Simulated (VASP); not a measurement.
Set up this calculation in VASP 6.6.1, as the native input.

```
Task                   : single point
Functional             : PBE
Potentials or basis    : VASP PAW PBE potentials, release 64 (Al)
Cutoff                 : 400 eV
k mesh                 : 15 × 15 × 1
Occupations            : methfessel-paxton, width 0.1 eV
Spin                   : no spin polarisation
Dipole correction      : yes
Further INCAR settings : ALGO = Normal; EDIFF = 1e-06; NBANDS = 14; NELMDL = -8
```

The structure of Al lies in POSCAR:

```
Al
1.0
    3.0028735734      0.0000000291      0.0000000000
   -1.5014368119      2.6005647843      0.0000000000
    0.0000000000      0.0000000000     27.1770683641
Al
4
Direct
    0.6666666667      0.3333333333      0.5254232021
    0.3333333333      0.6666666667      0.6083876955
    1.0000000000      0.0000000000      0.6904382776
    0.6666666667      0.3333333333      0.7733650872
```

These files were run (other wordings do the same):

INCAR

```
SYSTEM = Al
PREC = Accurate
ENCUT = 400
EDIFF = 1E-6
ISMEAR = 1
SIGMA = 0.1
LREAL = .False.
LASPH = .True.
NELM = 120
ALGO = Normal
ISIF = 2
LWAVE = .False.
LCHARG = .True.
LDIPOL = .True.
IDIPOL = 3
DIPOL = 0.5 0.5 0.649
GGA = PE
LELF = .True.
LVHAR = .True.
LVACPOTAV = .True.
NBANDS = 14
GGA_COMPAT = .False.
NELMDL = -8
```

KPOINTS

```
regular mesh
0
Gamma
  15 15 1
  0 0 0
```

Potentials or basis: VASP PAW PBE potentials, release 64 (Al).

The run is started by

```sh
$ cat potpaw_PBE.64/Al/POTCAR > POTCAR
$ mpirun -np 1 vasp_std > vasp.out
```

It gave:

| Property | Result |
| --- | --- |
| Largest force | 0.006 eV/Å |
| Band gap on the k mesh | zero (bands 6 and 7 overlap by 2.07 eV) |

Wall time 110 s on 1 thread of Intel Xeon 8481C, with other jobs on the host, peak memory 0.26 GiB.
